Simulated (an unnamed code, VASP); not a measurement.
# AlCo4: VASP beside the unnamed code

```xyz
5
Lattice="1.2893 0.7444 9.9744 -1.2893 0.7444 9.9744 0.0000 -1.4888 9.9744" Properties=species:S:1:pos:R:3 pbc="T T T"
Co    0.0000    0.0000   12.0035
Co    0.0000    0.0000   23.9289
Co    0.0000    0.0000    5.9942
Co    0.0000    0.0000   17.9196
Al    0.0000    0.0000    0.0000
```

Alike in both runs: task single point; functional PBEsol; k mesh 10 × 10 × 10; occupations fermi-dirac, width 0.05 eV; collinear spin; fixed moment 16 μB.

|  | VASP | unnamed code |
| --- | --- | --- |
| version | VASP 6.6.1 | unnamed code |
| potentials or method | VASP PAW PBE potentials, release 64 (Co, Al) | unnamed-code PAW |
| plane-wave cutoff (eV) | 520 | 420 |
| valence electrons in the cell | 39 | 71 |

|  | VASP | unnamed code | unnamed code less VASP |
| --- | --- | --- | --- |
| rms of the force components (eV/Å) | 0.504 | 0.488 | -0.0154 |
| net moment per atom (μB) | 3.20 | 3.20 | 0.000 |
| size of the moment on the site where the two differ most (μB) | 0.41 | 0.73 | +0.327 |

VASP's potentials were made for PBE, not for PBEsol. Site moments also hang on the region over which each program counts them. Atom by atom the forces differ by 0.023 eV/Å (rms over components). The functional is the same, so the differences come from potentials, cutoffs and numerics. VASP's potentials hold 39 valence electrons a cell and the unnamed code's 71, so a difference there can come from the potentials and not from the codes.

How long it took:

- unnamed code: 40 s of wall time on 2 threads of an Intel Xeon Platinum 8259CL (Skylake/Cascade Lake), started by `dft run input.yaml --threads 2 --pin off --max-ram 5632MiB --backend cpu --events-out ev --progress --plain --runs-dir out`.

Each time is that of a single run on a shared host, so it is rough. A time includes anything else that the run computed. The unnamed code was a development build.
